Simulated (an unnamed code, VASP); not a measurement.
## One calculation of BiTe, two programs

```
CELL_PARAMETERS angstrom
0.00000 3.59263 3.59263
3.59263 0.00000 3.59263
3.59263 3.59263 0.00000
ATOMIC_POSITIONS crystal
Bi 0.00000 0.00000 0.00000
Te 0.25000 0.25000 0.25000
```

Alike in both runs: functional r2SCAN; k mesh 14 × 14 × 14; occupations gaussian, width 0.1 eV; no spin polarisation.

The unnamed code relaxed the structure, and its values are those at the end. VASP's run is a single point on that final structure, the one shown.

|  | VASP | unnamed code |
| --- | --- | --- |
| version | VASP 6.6.1 | unnamed code |
| potentials or method | VASP PAW PBE potentials, release 64 (Bi_d, Te) | scalar-relativistic, plane waves, PAW |
| plane-wave cutoff (eV) | 520 | 500 |
| valence electrons in the cell | 21 | 31 |

|  | VASP | unnamed code | unnamed code less VASP |
| --- | --- | --- | --- |
| gap on the k mesh at the Fermi level (eV) | none | none | - |
| pressure (GPa) | 0.0 | 0.0 | +0.02 |

VASP's potentials were made for PBE, not for r2SCAN. A gap of «none» marks a metal or a gap that the smearing closes. With one functional, cell and mesh, what is left measures potentials, basis and numerics. VASP's potentials hold 21 valence electrons a cell and the unnamed code's 31, so a difference there can come from the potentials and not from the codes.

Neither program's run includes spin-orbit coupling.

Time and hardware:

- unnamed code: 82 s of wall time on 1 thread of an Arm Neoverse V2, started by `dft run input.yaml --threads 1 --pin off --max-ram 3072MiB --backend cpu --events-out ev --progress --plain --runs-dir out`.

Each time is that of a single run on a shared host, so it is rough. The unnamed code's time covers its whole relaxation, of 2 steps. The unnamed code was a development build.
